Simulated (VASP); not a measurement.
# Bi (P6_3/mmc) in VASP: further runs, part 2 of 2

VASP 6.6.1. Earlier steps stand in the parts before.

### Step 3. Relaxation of cell and atoms, PBEsol

This run uses another cell than the first one, of 34.95 Å³/atom.

INCAR reads:

```
PREC = Accurate
ENCUT = 500
EDIFF = 1E-7
ISMEAR = -1
SIGMA = 0.05
LREAL = False
LASPH = True
NELM = 120
ALGO = Normal
ISIF = 3
LWAVE = False
LCHARG = False
GGA = PS
IBRION = 2
NSW = 50
EDIFFG = -0.03
GGA_COMPAT = False
NELMIN = 4
```

KPOINTS reads:

```
Automatic mesh
0
Gamma
  8 8 4
```

POSCAR reads:

```
Bi
1.0
    3.6700000000      0.0000000000      0.0000000000
   -1.8350000000      3.1783132319      0.0000000000
    0.0000000000      0.0000000000      5.9931100000
Bi
2
Direct
    0.3333333333      0.6666666667      0.2500000000
    0.6666666667      0.3333333333      0.7500000000
```

Potentials or basis: VASP PAW PBE potentials, release 64 (Bi_d).

Command:

```console
> cat potpaw_PBE.64/Bi_d/POTCAR > POTCAR
> mpirun -np 1 vasp_std > vasp.out
```

OUTCAR:

```text
PREC = Accurate
   ENCUT = 500
   EDIFF = 1E-7
   ISMEAR = -1
   LREAL = False
   LASPH = True
   NELM = 120
   ISIF = 3
   GGA = PS
   IBRION = 2
   NSW = 50
   EDIFFG = -0.03
   NELMIN = 4

 ion  position               nearest neighbor table
   1  0.333  0.667  0.250-   2 3.67   2 3.67   2 3.67   2 3.67   2 3.67   2 3.67
   2  0.667  0.333  0.750-   1 3.67   1 3.67   1 3.67   1 3.67   1 3.67   1 3.67

  LATTYP: Found a hexagonal cell.
 ALAT       =     3.6700000000
 C/A-ratio  =     1.6330000000

  Lattice vectors:

 A1 = (   3.6700000000,   0.0000000000,   0.0000000000)
 A2 = (  -1.8350000000,   3.1783132319,   0.0000000000)
 A3 = (   0.0000000000,   0.0000000000,   5.9931100000)

Analysis of symmetry for initial positions (statically):
=====================================================================
 Subroutine PRICEL returns:
 Original cell was already a primitive cell.

 Routine SETGRP: Setting up the symmetry group for a
 hexagonal supercell.

 Subroutine GETGRP returns: Found 24 space group operations
 (whereof 12 operations were pure point group operations)
 out of a pool of 24 trial point group operations.

The static configuration has the point symmetry D_3d.
 The point group associated with its full space group is D_6h.

Analysis of symmetry for dynamics (positions and initial velocities):
=====================================================================
 Subroutine PRICEL returns:
 Original cell was already a primitive cell.

 Routine SETGRP: Setting up the symmetry group for a
 hexagonal supercell.

 Subroutine GETGRP returns: Found 24 space group operations
 (whereof 12 operations were pure point group operations)
 out of a pool of 24 trial point group operations.

The dynamic configuration has the point symmetry D_3d.
 The point group associated with its full space group is D_6h.

 Subroutine INISYM returns: Found 24 space group operations
 (whereof 12 operations are pure point group operations),
 and found     1 'primitive' translations

----------------------------------------------------------------------------------------

                                     Primitive cell

  volume of cell :      69.9061

  direct lattice vectors                    reciprocal lattice vectors
[... 94 lines left out ...]
   ISYM   =      2    0-nonsym 1-usesym 2-fastsym
   POTIM  = 0.5000    time-step for ionic-motion
   TEBEG  =    0.0;   TEEND  =   0.0 temperature during run
   PSTRESS=    0.0 pullay stress
   NELECT =      30.0000    total number of electrons
   NUPDOWN=      -1.0000    fix difference up-down
   EMIN   =  10.00;   EMAX   =-10.00  energy-range for DOS
   EFERMI =   0.00;   METHOD = LEGACY
   ISMEAR =    -1;   SIGMA  =   0.05  broadening in eV -4-tet -1-fermi 0-gaus
   EFERMI_NEDOS =   21; number of points for ismear=-14 and -15
   IALGO  =     38    algorithm
   IMIX   =      4    mixing-type and parameters
     AMIX     =   0.40;   BMIX     =  1.00
     AMIX_MAG =   1.60;   BMIX_MAG =  1.00
  volume/ion in A,a.u.               =      34.95       235.87
  Fermi-wavevector in a.u.,A,eV,Ry     =   1.234839  2.333507 20.746527  1.524827
  Thomas-Fermi vector in A             =   2.369513
   LORBIT       =      0    0 simple, 1 ext, 2 COOP (PROOUT), +10 PAW based schemes
   GGA     = PS    functional components
   LHFCALC =     F    Hartree Fock is set to
   AEXX    =    0.0000 exact exchange contribution
   IVDW    =     0    specifies the selected vdW correction
   LEPSILON=     F    determine dielectric tensor
   LRPA    =     F    only Hartree local field effects (RPA)
 conjugate gradient relaxation of ions
 non-spin polarized calculation
  energy-cutoff  :      500.00
  volume of cell :       69.91
 maximum number of plane-waves:      1798
 NGX is ok and might be reduce to    28

--------------------------------------- Ionic step        1  -------------------------------------------

 number of electron      30.0000003 magnetization

 Free energy of the ion-electron system (eV)
  ---------------------------------------------------
  ext. energy  EPLUGINS =         0.00000000
  ---------------------------------------------------
  free energy    TOTEN  =        -8.18150665 eV

  energy without entropy =       -8.16501709  energy(sigma->0) =       -8.17326187

 E-fermi :   6.4720     XC(G=0):  -9.8985

 val. band max:        6.3753997949   @ k =   0.1250   0.1250   0.2500
 cond. band min:       6.4733247879   @ k =   0.3750   0.1250   0.2500
 fundamental gap:      0.0979249930
 Fermi energy:         6.4720326616

 k-point     1 :       0.0000    0.0000    0.0000
  band No.  band energies     occupation
      1     -16.4931      2.00000
      2     -16.4839      2.00000
      3     -16.4768      2.00000
      4     -16.4768      2.00000
      5     -16.4714      2.00000
      6     -16.4714      2.00000
[... 734 lines left out ...]
--------------------------------------- Ionic step        7  -------------------------------------------

 number of electron      29.9999999 magnetization

 Free energy of the ion-electron system (eV)
  ---------------------------------------------------
  ext. energy  EPLUGINS =         0.00000000
  ---------------------------------------------------
  free energy    TOTEN  =        -8.40507615 eV

  energy without entropy =       -8.39195253  energy(sigma->0) =       -8.39851434

 E-fermi :   8.2325     XC(G=0): -10.5921

 val. band max:        8.2259470470   @ k =   0.3750   0.2500   0.0000
 cond. band min:       8.4016758043   @ k =   0.5000   0.0000   0.0000
 fundamental gap:      0.1757287573
 Fermi energy:         8.2325332584

 k-point     1 :       0.0000    0.0000    0.0000
  band No.  band energies     occupation
      1     -14.8050      2.00000
      2     -14.7949      2.00000
      3     -14.7819      2.00000
      4     -14.7819      2.00000
      5     -14.7724      2.00000
      6     -14.7724      2.00000
[... 548 lines left out ...]
  FREE ENERGIE OF THE ION-ELECTRON SYSTEM (eV)
  ---------------------------------------------------
  free  energy   TOTEN  =        -8.4050761450 eV

  energy  without entropy=       -8.3919525256  energy(sigma->0) =       -8.39851434

 reached required accuracy - stopping structural energy minimisation
```

CONTCAR:

```text
Bi
   1.00000000000000
     3.4784788759006608   -0.0000000000000000    0.0000000000000000
    -1.7392394379503304    3.0124510730668828   -0.0000000000000000
     0.0000000000000000   -0.0000000000000000    5.7537759679300100
  Bi
     2
Direct
     0.3333333332999970    0.6666666667000030    0.2500000000000000
     0.6666666667000030    0.3333333332999970    0.7500000000000000

  0.00000000E+00  0.00000000E+00  0.00000000E+00
  0.00000000E+00  0.00000000E+00  0.00000000E+00
```

It took 2.5 min on 1 thread of Intel Xeon (Emerald Rapids), shared host; peak memory 0.21 GiB.

Results:

| Property | Result |
| --- | --- |
| Free energy | -8.4051 eV |
| Relaxed volume | 30.15 Å³/atom |
| Relaxed cell | a = 3.478 Å, b = 3.478 Å, c = 5.754 Å, α = 90.00°, β = 90.00°, γ = 120.00° |
| Space group after relaxing (to 0.1 Å) | P6_3/mmc (No. 194) |
| Energy gained by relaxing | 111.8 meV/atom |
| Ionic steps | 7 |
| Pressure after relaxing | -0.1 GPa |
| Band gap on the k mesh | zero (bands 15 and 16 overlap by 6.66 eV) |

The path:
```csv
step,energy change (eV),largest force (eV/Å),pressure (GPa),volume (Å³)
1,0.0000,0.0000,-6.26,69.91
2,-0.1861,0.0000,3.83,56.97
3,-0.2220,0.0000,-0.02,60.17
4,-0.2220,0.0000,0.17,59.99
5,-0.2234,0.0000,0.22,59.93
6,-0.2235,0.0000,0.23,59.93
7,-0.2236,0.0000,-0.15,60.29
```

Final structure:
```
Bi
1.0
     3.47848    0.00000    0.00000
    -1.73924    3.01245    0.00000
     0.00000    0.00000    5.75378
Bi
2
Direct
  0.33333 0.66667 0.25000
  0.66667 0.33333 0.75000
```

Caveat: the PAW data sets were made with another functional, which shifts forces and pressure a little; spin-orbit coupling is left out, which moves the levels of the heavy elements.

### Step 4. Single point, PBEsol

This run uses another cell than the first one, of 30.18 Å³/atom.

INCAR reads:

```
SYSTEM = Bi
PREC     = Accurate       ! precision mode
ENCUT    = 500            ! plane-wave cutoff, eV
EDIFF    = 1E-6           ! SCF threshold, eV
ISMEAR   = -1             ! smearing method
SIGMA    = 0.05           ! smearing width, eV
LREAL    = .False.        ! projectors in reciprocal space
LASPH    = .True.         ! aspherical terms in the spheres
NELM     = 120            ! most SCF steps
ALGO     = Normal         ! electronic algorithm
ISIF     = 2              ! what is computed and relaxed
LWAVE    = .False.        ! write WAVECAR
LCHARG   = .False.        ! write CHGCAR
GGA      = PS             ! functional
NBANDS   = 22             ! bands
GGA_COMPAT= .False.
```

KPOINTS reads:

```
Automatic mesh
0
Gamma
  8 8 5
  0 0 0
```

POSCAR reads:

```
Bi
1.0
    3.4142535230      0.0000000000      0.0000000000
   -1.7071267615      2.9568302859      0.0000000000
    0.0000000000      0.0000000000      5.9785359555
Bi
2
Direct
    0.3333333333      0.6666666667      0.2500000000
    0.6666666667      0.3333333333      0.7500000000
```

Command:

```console
> cat potpaw_PBE.64/Bi_d/POTCAR > POTCAR
> mpirun -np 1 vasp_std > vasp.out
```

It took 22 s on 1 thread of Intel Xeon 8481C, shared host; peak memory 0.19 GiB.

The run converged. Its results:

| Item | Value |
| --- | --- |
| Free energy | -8.3833 eV |
| Pressure | 0.0 GPa |
| Band gap on the k mesh | zero (bands 15 and 16 overlap by 6.54 eV) |

Levels at points of the mesh, in eV from the Fermi level:
| k point | band 12 | band 13 | band 14 | band 15 | band 16 | band 17 | band 18 | band 19 |
| --- | --- | --- | --- | --- | --- | --- | --- | --- |
| (0.00, 0.00, 0.00) | -11.31 | -5.53 | 4.15 | 4.27 | 4.27 | 5.64 | 5.64 | 8.01 |
| (0.50, 0.00, 0.00) | -9.73 | -4.76 | -3.53 | -1.89 | 0.23 | 0.91 | 3.50 | 5.30 |

Caveat: the PAW data sets were made with another functional, which shifts forces and pressure a little; spin-orbit coupling is left out, which moves the levels of the heavy elements.

### Step 5. Overview

| task | cell | k mesh | gap on the mesh (eV) | pressure (GPa) | relaxed volume (Å³/atom) |
| --- | --- | --- | --- | --- | --- |
| relaxation of cell and atoms | relaxed from a = 3.477, b = 3.477, c = 5.752 Å, angles 90.0, 90.0, 120.0°, 2 atoms | 8 × 8 × 5 | none | 0.0 | 30.14 |
| relaxation of cell and atoms | relaxed from a = 3.670, b = 3.670, c = 5.993 Å, angles 90.0, 90.0, 120.0°, 2 atoms | 8 × 8 × 4 | none | -0.1 | 30.15 |
| single point | a = 3.414, b = 3.414, c = 5.979 Å, angles 90.0, 90.0, 120.0°, 2 atoms | 8 × 8 × 5 | none | 0.0 | - |

Alike in all rows: level PBEsol; potentials or basis VASP PAW PBE potentials, release 64 (Bi_d); no spin polarisation; cutoff (eV) 500; smearing fermi-dirac 0.05 eV.

Caveats: the PAW data sets were made with another functional, which shifts forces and pressure a little; spin-orbit coupling is left out, which moves the levels of the heavy elements.

Total energies depend on the potentials used, so only differences within one code and one set of settings carry meaning.

The gap in the log of VASP goes by the Fermi energy; the results here count the filled bands.